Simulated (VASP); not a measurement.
Input of a VASP 6.6.1 run:

Contents of INCAR:

```
SYSTEM = Pd
ALGO = Normal
EDIFF = 1E-7
EDIFFG = -0.002
ENCUT = 500
GGA = PE
GGA_COMPAT = .False.
IBRION = 2
ISIF = 3
ISMEAR = 0
LASPH = .True.
LCHARG = .False.
LREAL = .False.
LWAVE = .False.
NELM = 120
NELMIN = 4
NSW = 100
PREC = Accurate
SIGMA = 0.1
```

KPOINTS

```
k-points
0
Gamma
  18 18 18
  0 0 0
```

File POSCAR:

```
Pd
1.0
    0.0000000000      1.9465000000      1.9465000000
    1.9465000000      0.0000000000      1.9465000000
    1.9465000000      1.9465000000      0.0000000000
Pd
1
Direct
    0.0000000000      0.0000000000      0.0000000000
```

Potentials or basis: VASP PAW PBE potentials, release 64 (Pd).

Launch:

```console
$ cat potpaw_PBE.64/Pd/POTCAR > POTCAR
$ mpirun -np 1 vasp_std > vasp.out
```

(1) Estimate the space group after relaxing (to 0.1 Å).

(2) What does it give for the relaxed volume?

Answers

(1) Fm-3m (No. 225).

(2) 15.30 Å³/atom.

The PBE cell relaxation behind this took 2 min on one MPI rank of Intel Xeon 8481C. The host was shared, so the time is rough.
